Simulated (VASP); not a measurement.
Write the native input for VASP 6.6.1 that does the following.

- Task: relaxation of the atoms
- Functional: PBE
- Potentials or basis: VASP PAW PBE potentials, release 64 (Co, Si)
- Cutoff: 520 eV
- k mesh: 8 × 8 × 8
- Occupations: gaussian, width 0.05 eV
- Spin: no spin polarisation
- Dipole correction: no
- Further INCAR settings: ALGO = Normal; EDIFF = 1e-06; IBRION = 2; EDIFFG = -0.01; NSW = 60

The structure of CoSi lies in POSCAR:

```
CoSi
1.0
    4.4890928046      0.0000000000      0.0000000000
    0.0000000000      4.4890928046      0.0000000000
    0.0000000000      0.0000000000      4.4890928046
Co Si
4 4
Direct
    0.1441353627      0.1441353627      0.1441353627
    0.3558646373      0.8558646373      0.6441353627
    0.6441353627      0.3558646373      0.8558646373
    0.8558646373      0.6441353627      0.3558646373
    0.8429214402      0.8429214402      0.8429214402
    0.6570785598      0.1570785598      0.3429214402
    0.3429214402      0.6570785598      0.1570785598
    0.1570785598      0.3429214402      0.6570785598
```

These files were run (other wordings do the same):

INCAR

```
SYSTEM = CoSi
PREC = Accurate ; ENCUT = 520
EDIFF = 1E-6 ; ISMEAR = 0
SIGMA = 0.05 ; LREAL = .FALSE.
LASPH = .TRUE. ; NELM = 80
ALGO = Normal ; ISIF = 2
LWAVE = .FALSE. ; LCHARG = .FALSE.
GGA = PE ; IBRION = 2
NSW = 60 ; EDIFFG = -0.01
```

KPOINTS

```
regular mesh
0
G
  8 8 8
  0 0 0
```

Potentials or basis: VASP PAW PBE potentials, release 64 (Co, Si).

Launch:

```sh
$ cat potpaw_PBE.64/Co/POTCAR potpaw_PBE.64/Si/POTCAR > POTCAR
$ mpirun -np 1 vasp_std > vasp.out
```

It gave:

```
Energy gained by relaxing    : 0.1 meV/atom
Ionic steps                  : 5
Pressure after relaxing      : -7.8 GPa
Largest force after relaxing : 0.004 eV/Å
Band gap on the k mesh       : zero (bands 26 and 27 overlap by 0.20 eV)
```

Caveat: the run has no spin polarisation.

It took 3.4 min on 1 thread of Intel(R) Xeon(R) Platinum 8488C (Sapphire Rapids), with other jobs on the host, peak memory 0.26 GiB.
